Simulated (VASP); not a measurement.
A run of VASP 6.6.1 is set up as follows.

INCAR

```
PREC     = Accurate       # precision mode
ENCUT    = 510            # plane-wave cutoff, eV
EDIFF    = 1E-6           # SCF threshold, eV
ISMEAR   = -1             # smearing method
SIGMA    = 0.02           # smearing width, eV
LREAL    = F              # projectors in reciprocal space
LASPH    = T              # aspherical terms in the spheres
NELM     = 120            # most SCF steps
ALGO     = Normal         # electronic algorithm
ISIF     = 2              # what is computed and relaxed
LWAVE    = F              # write WAVECAR
LCHARG   = F              # write CHGCAR
GGA      = PE             # functional
NBANDS   = 21             # bands
GGA_COMPAT= F
```

The input KPOINTS:

```
Automatic mesh
0
Gamma
  8 8 8
```

The input POSCAR:

```
GaAs
1.0
    0.0825090147      2.8306015573      2.8306015573
    2.8306015573      0.0825090147      2.8306015573
    2.8306015573      2.8306015573      0.0825090147
Ga As
1 1
Direct
    0.0020580243      0.0020580243      0.0020580243
    0.2479419757      0.2479419757      0.2479419757
```

Potentials or basis: VASP PAW PBE potentials, release 64 (Ga_d, As_d).

Launch:

```console
$ cat potpaw_PBE.64/Ga_d/POTCAR potpaw_PBE.64/As_d/POTCAR > POTCAR
$ mpirun -np 1 vasp_std > vasp.out
```

Q: Estimate the largest force.

A: 0.033 eV/Å.

Q: Estimate the pressure.

A: 6.6 GPa.

Stress tensor (GPa, compression positive):
```
 6.64 -1.82 -1.82
-1.82  6.64 -1.82
-1.82 -1.82  6.64
```

Caveat: the cell differs from its parent crystal (epitaxial 111 strain -3.0%); the cell stands under pressure.

Run time: the PBE single point behind this (2 atoms in its input) took 55 s on one MPI rank of Intel Xeon Platinum 8488C (Sapphire Rapids). The host was shared with other jobs, which can slow a run.
